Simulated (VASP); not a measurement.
# TaAs (I4_1md) in VASP: further runs, part 2 of 2

VASP 6.6.1. The steps go on from the part before.

**3. Single point, LDA (18.09 Å³/atom)**

This run uses another cell than the first one, of 18.09 Å³/atom.

INCAR

```
ALGO     = Normal         # electronic algorithm
EDIFF    = 1E-6           # SCF threshold, eV
ENCUT    = 520            # plane-wave cutoff, eV
ISIF     = 2              # what is computed and relaxed
ISMEAR   = -1             # smearing method
LASPH    = True           # aspherical terms in the spheres
LCHARG   = False          # write CHGCAR
LREAL    = False          # projectors in reciprocal space
LWAVE    = False          # write WAVECAR
NBANDS   = 24             # bands
NELM     = 60             # most SCF steps
PREC     = Accurate       # precision mode
SIGMA    = 0.05           # smearing width, eV
```

KPOINTS

```
k-points
0
Gamma
  11 11 11
```

POSCAR

```
TaAs
1.0
   -1.7444713995      1.7444713995      5.9451601484
    1.7444713995     -1.7444713995      5.9451601484
    1.7444713995      1.7444713995     -5.9451601484
Ta As
2 2
Direct
    0.4999673000      0.4999673000      0.0000000000
    0.2499673000      0.7499673000      0.5000000000
    0.0826321200      0.0826321200      0.0000000000
    0.8326321200      0.3326321200      0.5000000000
```

Potentials or basis: VASP PAW LDA potentials, release 64 (Ta_pv, As).

Run with:

```bash
$ cat potpaw_LDA.64/Ta_pv/POTCAR potpaw_LDA.64/As/POTCAR > POTCAR
$ mpirun -np 1 vasp_std > vasp.out
```

OUTCAR:

```text
EDIFF = 1E-6
   ENCUT = 520
   ISIF = 2
   ISMEAR = -1
   LASPH = True
   LREAL = False
   NELM = 60
   PREC = Accurate

 ion  position               nearest neighbor table
   1  0.500  0.500  0.000-   4 2.65   4 2.65   3 2.66   3 2.66   3 2.66   3 2.66   2 3.45   2 3.45
                             2 3.45   2 3.45
   2  0.250  0.750  0.500-   3 2.65   3 2.65   4 2.66   4 2.66   4 2.66   4 2.66   1 3.45   1 3.45
                             1 3.45   1 3.45
   3  0.083  0.083  0.000-   2 2.65   2 2.65   1 2.66   1 2.66   1 2.66   1 2.66
   4  0.833  0.333  0.500-   1 2.65   1 2.65   2 2.66   2 2.66   2 2.66   2 2.66

  LATTYP: Found a body centered tetragonal cell.
 ALAT       =     3.4889427990
 C/A-ratio  =     3.4080009280

  Lattice vectors:

 A1 = (  -1.7444713995,   1.7444713995,   5.9451601484)
 A2 = (   1.7444713995,  -1.7444713995,   5.9451601484)
 A3 = (   1.7444713995,   1.7444713995,  -5.9451601484)

Analysis of symmetry for initial positions (statically):
=====================================================================
 Subroutine PRICEL returns:
 Original cell was already a primitive cell.

 Routine SETGRP: Setting up the symmetry group for a
 body centered tetragonal supercell.

 Subroutine GETGRP returns: Found  8 space group operations
 (whereof  4 operations were pure point group operations)
 out of a pool of 16 trial point group operations.

The static configuration has the point symmetry C_2v.
 The point group associated with its full space group is C_4v.

Analysis of symmetry for dynamics (positions and initial velocities):
=====================================================================
 Subroutine PRICEL returns:
 Original cell was already a primitive cell.

 Routine SETGRP: Setting up the symmetry group for a
 body centered tetragonal supercell.

 Subroutine GETGRP returns: Found  8 space group operations
 (whereof  4 operations were pure point group operations)
 out of a pool of 16 trial point group operations.

The dynamic configuration has the point symmetry C_2v.
 The point group associated with its full space group is C_4v.

 Subroutine INISYM returns: Found  8 space group operations
 (whereof  4 operations are pure point group operations),
 and found     1 'primitive' translations

----------------------------------------------------------------------------------------

                                     Primitive cell

  volume of cell :      72.3688

  direct lattice vectors                    reciprocal lattice vectors
    -1.744471400  1.744471400  5.945160148     0.000000000  0.286619775  0.084102024
     1.744471400 -1.744471400  5.945160148     0.286619775  0.000000000  0.084102024
     1.744471400  1.744471400 -5.945160148     0.286619775  0.286619775  0.000000000

  length of vectors
     6.436714233  6.436714233  6.436714233     0.298703943  0.298703943  0.405341573

  position of ions in fractional coordinates (direct lattice)
     0.499967300  0.499967300  0.000000000
     0.249967300  0.749967300  0.500000000
     0.082632120  0.082632120  0.000000000
     0.832632120  0.332632120  0.500000000

  ion indices of the primitive-cell ions
   primitive index   ion index
                 1           1
                 2           2
                 3           3
                 4           4

[... 29 lines left out ...]
  0.090909  0.000000  0.000000      8.000000
  0.181818  0.000000  0.000000      8.000000
  0.272727  0.000000  0.000000      8.000000
  0.363636 -0.000000  0.000000      8.000000
  0.454545  0.000000  0.000000      8.000000
[... 16 lines left out ...]
 -0.272727  0.181818  0.000000     16.000000
 -0.181818  0.181818  0.000000      4.000000
 [... further k-points ...]
   k-points           NKPTS =    126   k-points in BZ     NKDIM =    126   number of bands    NBANDS=     24
   number of dos      NEDOS =    301   number of ions     NIONS =      4
   total plane-waves  NPLWV = 110592
   dimension x,y,z NGX =    48 NGY =   48 NGZ =   48
   dimension x,y,z NGXF=    96 NGYF=   96 NGZF=   96
   ions per type =               2   2
   NGX,Y,Z   is equivalent  to a cutoff of  12.40, 12.40, 12.40 a.u.
   NGXF,Y,Z  is equivalent  to a cutoff of  24.79, 24.79, 24.79 a.u.
 SYSTEM =  unknown system
   PREC   = accura    normal or accurate (medium, high low for compatibility)
   ISTART =      0    job   : 0-new  1-cont  2-samecut
   ICHARG =      2    charge: 1-file 2-atom 10-const
   ISPIN  =      1    spin polarized calculation?
   LNONCOLLINEAR =      F non collinear calculations
   LSORBIT =      F    spin-orbit coupling
   LASPH  =      T    aspherical Exc in radial PAW
   ENCUT  =  520.0 eV  38.22 Ry    6.18 a.u.  11.97 11.97 11.97*2*pi/ulx,y,z
   NELM   =     60;   NELMIN=  2; NELMDL= -5     # of ELM steps
   EDIFF  = 0.1E-05   stopping-criterion for ELM
   LREAL  =      F    real-space projection
   EDIFFG = 0.1E-04   stopping-criterion for IOM
   NSW    =      0    number of steps for IOM
   IBRION =     -1    ionic relax: 0-MD 1-quasi-New 2-CG
   NFREE  =      0    steps in history (QN), initial steepest desc. (CG)
   ISIF   =      2    stress and relaxation
   ISYM   =      2    0-nonsym 1-usesym 2-fastsym
   POTIM  = 0.5000    time-step for ionic-motion
   TEBEG  =    0.0;   TEEND  =   0.0 temperature during run
   PSTRESS=    0.0 pullay stress
   NELECT =      32.0000    total number of electrons
   NUPDOWN=      -1.0000    fix difference up-down
   EMIN   =  10.00;   EMAX   =-10.00  energy-range for DOS
   EFERMI =   0.00;   METHOD = LEGACY
   ISMEAR =    -1;   SIGMA  =   0.05  broadening in eV -4-tet -1-fermi 0-gaus
   EFERMI_NEDOS =   21; number of points for ismear=-14 and -15
   IALGO  =     38    algorithm
   IMIX   =      4    mixing-type and parameters
     AMIX     =   0.40;   BMIX     =  1.00
     AMIX_MAG =   1.60;   BMIX_MAG =  1.00
  volume/ion in A,a.u.               =      18.09       122.09
  Fermi-wavevector in a.u.,A,eV,Ry     =   1.247214  2.356893 21.164453  1.555543
  Thomas-Fermi vector in A             =   2.381357
   LORBIT       =      0    0 simple, 1 ext, 2 COOP (PROOUT), +10 PAW based schemes
   GGA     = CA    functional components
   LHFCALC =     F    Hartree Fock is set to
   AEXX    =    0.0000 exact exchange contribution
   IVDW    =     0    specifies the selected vdW correction
   LEPSILON=     F    determine dielectric tensor
   LRPA    =     F    only Hartree local field effects (RPA)
 non-spin polarized calculation
  energy-cutoff  :      520.00
  volume of cell :       72.37
 maximum number of plane-waves:      1984
   NGX = 23   NGY = 23   NGZ = 23

 number of electron      31.9999999 magnetization

 Free energy of the ion-electron system (eV)
  ---------------------------------------------------
  ext. energy  EPLUGINS =         0.00000000
  ---------------------------------------------------
  free energy    TOTEN  =       -38.73210401 eV

  energy without entropy =      -38.72709497  energy(sigma->0) =      -38.72959949

 E-fermi :   6.5282     XC(G=0): -11.8707

 val. band max:        6.4934328560   @ k =  -0.2727   0.4545   0.2727
 cond. band min:       6.5444683165   @ k =  -0.1818  -0.4545   0.1818
 fundamental gap:      0.0510354605
 Fermi energy:         6.5281845920

 k-point     1 :       0.0000    0.0000    0.0000
  band No.  band energies     occupation
      1     -28.3142      2.00000
      2     -28.2964      2.00000
      3     -28.2964      2.00000
      4     -28.1531      2.00000
      5     -28.1531      2.00000
      6     -28.1090      2.00000
[... 637 lines left out ...]
     23      10.3046      0.00000
     24      11.6526      0.00000

 [... further k-points ...]

------------------------ aborting loop because EDIFF is reached ----------------------------------------

  FORCE on cell =-STRESS in cart. coord.  units (eV):
  Direction    XX          YY          ZZ          XY          YZ          ZX
  --------------------------------------------------------------------------------------
  -------------------------------------------------------------------------------------
  Total       -5.8620433     -5.8620433     -5.5113004      0.0000000      0.0000000      0.0000000
  in kB     -129.7801727   -129.7801727   -122.0150524      0.0000000      0.0000000      0.0000000
  external PRESSURE =    -127.1917993 kB  Pullay stress =       0.0000000 kB

 VOLUME and BASIS-vectors are now :
 -----------------------------------------------------------------------------
  energy-cutoff  :      520.00
  volume of cell :       72.37
      direct lattice vectors                 reciprocal lattice vectors
    -1.744471400  1.744471400  5.945160148     0.000000000  0.286619775  0.084102024
     1.744471400 -1.744471400  5.945160148     0.286619775  0.000000000  0.084102024
     1.744471400  1.744471400 -5.945160148     0.286619775  0.286619775  0.000000000

 POSITION                                       TOTAL-FORCE (eV/Angst)
 -----------------------------------------------------------------------------------
      0.00000      0.00000      5.94477        -0.000000      0.000000      0.003744
      1.74447      0.00000      2.97219         0.000000     -0.000000      0.003744
      0.00000      0.00000      0.98252         0.000000      0.000000     -0.003744
      0.00000      1.74447      3.95510        -0.000000     -0.000000     -0.003744
 -----------------------------------------------------------------------------------
    total drift:                                0.000000      0.000000     -0.000399

  FREE ENERGIE OF THE ION-ELECTRON SYSTEM (eV)
  ---------------------------------------------------
  free  energy   TOTEN  =       -38.7321040054 eV

  energy  without entropy=      -38.7270949739  energy(sigma->0) =      -38.72959949
```

Run time: 2.7 min. Hardware: 1 thread of Intel Xeon 6975P-C (Granite Rapids), shared host; peak memory 0.39 GiB.

Results:

- Free energy: -38.7321 eV
- Pressure: -12.7 GPa
- Largest force: 0.004 eV/Å
- Band gap on the k mesh: zero (filled and empty bands touch)

Forces in eV/Å, atoms in the order of the input:
```
Ta   0.000  0.000  0.004
Ta   0.000  0.000  0.004
As   0.000  0.000 -0.004
As   0.000  0.000 -0.004
```

Caveat: the cell stands under tension; spin-orbit coupling is left out, which moves the levels of the heavy elements.

**4. Single point, LDA (18.44 Å³/atom)**

This run uses another cell than the first one, of 18.44 Å³/atom.

INCAR

```
SYSTEM = TaAs
  PREC = Accurate
  ENCUT = 520
  EDIFF = 1E-7
  ISMEAR = -1
  SIGMA = 0.05
  LREAL = .FALSE.
  LASPH = .TRUE.
  NELM = 100
  ALGO = Normal
  ISIF = 2
  LWAVE = .FALSE.
  LCHARG = .FALSE.
  NBANDS = 24
```

KPOINTS

```
Automatic mesh
0
G
  11 11 11
  0 0 0
```

POSCAR

```
TaAs
1.0
   -1.7555829819      1.7555829819      5.9830284314
    1.7555829819     -1.7555829819      5.9830284314
    1.7555829819      1.7555829819     -5.9830284314
Ta As
2 2
Direct
    0.4999673000      0.4999673000      0.0000000000
    0.2499673000      0.7499673000      0.5000000000
    0.0826321200      0.0826321200      0.0000000000
    0.8326321200      0.3326321200      0.5000000000
```

Run with:

```bash
$ cat potpaw_LDA.64/Ta_pv/POTCAR potpaw_LDA.64/As/POTCAR > POTCAR
$ mpirun -np 1 vasp_std > vasp.out
```

It took 5.9 min on 1 thread of Intel Xeon Platinum 8259CL at 2.50GHz (Skylake/Cascade Lake), shared host; peak memory 0.4 GiB.

It converged, with:

```yaml
Free_energy: -38.6103 eV
Pressure: -15.3 GPa
Largest_force: 0.004 eV/Å
Band_gap_on_the_k_mesh: zero (filled and empty bands overlap)
```

Forces on the atoms (eV/Å):
```
Ta   0.000  0.000 -0.004
Ta   0.000  0.000 -0.004
As   0.000  0.000  0.004
As   0.000  0.000  0.004
```

Stress tensor (GPa, compression positive):
```
-15.71   0.00   0.00
  0.00 -15.71   0.00
  0.00   0.00 -14.54
```

Levels at points of the mesh, in eV from the Fermi level:
```
           k point  band 13  band 14  band 15  band 16  band 17  band 18  band 19  band 20
(0.00, 0.00, 0.00)    -2.14    -1.79    -1.55    -1.55     0.83     1.43     2.16     2.86
```

Caveat: the cell stands under tension; spin-orbit coupling is left out, which moves the levels of the heavy elements.

**5. Single point, PBEsol**

This run uses another cell than the first one, of 17.05 Å³/atom.

INCAR

```
SYSTEM = TaAs
PREC     = Accurate       ! precision mode
ENCUT    = 520            ! plane-wave cutoff, eV
EDIFF    = 1E-6           ! SCF threshold, eV
ISMEAR   = -1             ! smearing method
SIGMA    = 0.05           ! smearing width, eV
LREAL    = .False.        ! projectors in reciprocal space
LASPH    = .True.         ! aspherical terms in the spheres
NELM     = 80             ! most SCF steps
ALGO     = Normal         ! electronic algorithm
ISIF     = 2              ! what is computed and relaxed
LWAVE    = .False.        ! write WAVECAR
LCHARG   = .False.        ! write CHGCAR
GGA      = PS             ! functional
NBANDS   = 24             ! bands
```

KPOINTS

```
Automatic mesh
0
Gamma
  11 11 11
  0 0 0
```

POSCAR

```
TaAs
1.0
   -1.7102572196      1.7102572196      5.8285581915
    1.7102572196     -1.7102572196      5.8285581915
    1.7102572196      1.7102572196     -5.8285581915
Ta As
2 2
Direct
    0.4999673000      0.4999673000      0.0000000000
    0.2499673000      0.7499673000      0.5000000000
    0.0826321200      0.0826321200      0.0000000000
    0.8326321200      0.3326321200      0.5000000000
```

Potentials or basis: VASP PAW PBE potentials, release 64 (Ta_pv, As).

Run with:

```bash
$ cat potpaw_PBE.64/Ta_pv/POTCAR potpaw_PBE.64/As/POTCAR > POTCAR
$ mpirun -np 1 vasp_std > vasp.out
```

Wall time 2.8 min (1 thread of Intel Xeon 6975P-C (Granite Rapids), shared host); peak memory 0.44 GiB.

Results (log left out):

```yaml
Free_energy: -37.7262 eV
Pressure: 0.6 GPa
Largest_force: 0.035 eV/Å
```

Forces in eV/Å, atoms in the order of the input:
```
Ta   0.000  0.000  0.035
Ta   0.000  0.000  0.035
As   0.000  0.000 -0.035
As   0.000  0.000 -0.035
```

Stress tensor (GPa, compression positive):
```
 0.99  0.00  0.00
 0.00  0.99  0.00
 0.00  0.00 -0.31
```

Levels at points of the mesh, in eV from the Fermi level:
```tsv
k point	band 13	band 14	band 15	band 16	band 17	band 18	band 19	band 20
(0.00, 0.00, 0.00)	-2.42	-2.01	-1.63	-1.63	0.95	1.63	2.38	3.20
```

Caveat: the PAW data sets were made with another functional, which shifts forces and pressure a little; spin-orbit coupling is left out, which moves the levels of the heavy elements.

**6. Summary**

| level | potentials or basis | cell | gap on the mesh (eV) | pressure (GPa) | largest force (eV/Å) |
| --- | --- | --- | --- | --- | --- |
| LDA | VASP PAW LDA potentials, release 64 (Ta_pv, As) | a = 6.353 Å, angles 148.6, 148.6, 45.1°, 4 atoms | - | -6.6 | 0.02 |
| LDA | VASP PAW LDA potentials, release 64 (Ta_pv, As) | a = 6.437 Å, angles 148.6, 148.6, 45.1°, 4 atoms | none | -12.7 | - |
| LDA | VASP PAW LDA potentials, release 64 (Ta_pv, As) | a = 6.478 Å, angles 148.6, 148.6, 45.1°, 4 atoms | none | -15.3 | - |
| PBEsol | VASP PAW PBE potentials, release 64 (Ta_pv, As) | a = 6.310 Å, angles 148.6, 148.6, 45.1°, 4 atoms | - | 0.6 | 0.03 |

Alike in all rows: task single point; no spin polarisation; k mesh 11 × 11 × 11; cutoff (eV) 520; smearing fermi-dirac 0.05 eV.

Caveats: spin-orbit coupling is left out, which moves the levels of the heavy elements; the cell stands under tension (at least some runs); the PAW data sets were made with another functional, which shifts forces and pressure a little (at least some runs).

Absolute energies hang on the potentials; compare differences alone.
